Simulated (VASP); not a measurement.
Input of a VASP 6.6.1 run:

Contents of INCAR:

```
  ALGO = Normal
  EDIFF = 1E-6
  ENCUT = 520
  GGA = PE
  ISIF = 2
  ISMEAR = -1
  LASPH = T
  LCHARG = F
  LREAL = F
  LWAVE = F
  NBANDS = 16
  NELM = 100
  PREC = Accurate
  SIGMA = 0.02
```

KPOINTS

```
k-points
0
Gamma
  8 8 8
```

POSCAR

```
GaSb
1.0
    0.0895588749      3.0634613089      3.0634613089
    3.0634613089      0.0895588749      3.0634613089
    3.0634613089      3.0634613089      0.0895588749
Ga Sb
1 1
Direct
    0.0020720402      0.0020720402      0.0020720402
    0.2479279598      0.2479279598      0.2479279598
```

Potentials or basis: VASP PAW PBE potentials, release 64 (Ga_d, Sb).

The run is started by

```sh
$ cat potpaw_PBE.64/Ga_d/POTCAR potpaw_PBE.64/Sb/POTCAR > POTCAR
$ mpirun -np 1 vasp_std > vasp.out
```

Problem. What does it give for the largest force?

Solution. 0.038 eV/Å.

Problem. What does it give for the band gap on the k mesh?

Solution. 0.14 eV.

Problem. What does it give for the pressure?

Solution. 4.9 GPa.

Stress tensor (GPa, compression positive):
```
 4.86 -1.32 -1.32
-1.32  4.86 -1.32
-1.32 -1.32  4.86
```

Caveat: the cell differs from its parent crystal (epitaxial 111 strain -3.0%); the cell stands under pressure; semilocal functionals underestimate gaps, and a narrow one can read as zero; spin-orbit coupling is left out, which moves the levels of the heavy elements. A k mesh can miss the band edges.

Run time: the PBE single point behind this (2 atoms in its input) took 63 s of wall time on one MPI rank of Intel Xeon 8259CL. The host was shared with other jobs.
